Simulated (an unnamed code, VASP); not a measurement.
## InSe: VASP beside the unnamed code

```
In Se
1.0
     4.04733    0.00000    0.00000
    -2.02366    3.50509    0.00000
     0.00000    0.00000   18.05206
In Se
4 4
Direct
  0.00000 0.00000 0.57739
  0.00000 0.00000 0.42261
  0.33333 0.66667 0.92261
  0.33333 0.66667 0.07739
  0.66667 0.33333 0.85300
  0.66667 0.33333 0.14700
  0.33333 0.66667 0.64702
  0.33333 0.66667 0.35298
```

Alike in both runs: task single point; functional r2SCAN; k mesh 9 × 9 × 2; occupations gaussian, width 0.05 eV; no spin polarisation.

|  | VASP | unnamed code |
| --- | --- | --- |
| version | VASP 6.6.1 | unnamed code |
| potentials or method | VASP PAW PBE potentials, release 64 (In_d, Se) | scalar-relativistic, plane waves, PAW |
| plane-wave cutoff (eV) | 550 | 500 |
| valence electrons in the cell | 76 | 116 |

|  | VASP | unnamed code | unnamed code less VASP |
| --- | --- | --- | --- |
| gap on the k mesh at the Fermi level (eV) | 1.13 | 1.14 | +0.009 |
| pressure (GPa) | -0.1 | -0.1 | -0.02 |
| traceless stress, the component that is largest in VASP (GPa) | 0.05 | 0.04 | -0.011 |
| rms of the force components (eV/Å) | 0.019 | 0.015 | -0.0035 |

VASP's potentials were made for PBE, not for r2SCAN. Atom by atom the forces differ by 0.007 eV/Å (rms over components). VASP's potentials hold 76 valence electrons a cell and the unnamed code's 116, so a difference there can come from the potentials and not from the codes.

How long it took:

|  | VASP | unnamed code |
| --- | --- | --- |
| wall time | not given | 61 s |
| run on | 1 core | 2 threads |
| processor | Intel Xeon 8259CL | Intel Xeon Platinum 8488C (Sapphire Rapids) |
| launch command | `mpirun -np 1 vasp_std > vasp.out` | `dft run input.yaml --threads 2 --pin off --max-ram 4096MiB --backend cpu --events-out ev --progress --plain --runs-dir out` |

Each time is that of a single run on a host shared with other jobs, which can slow it. A run may also have computed things that aren't shown. The unnamed code was a development build. These times show the scale of the cost.
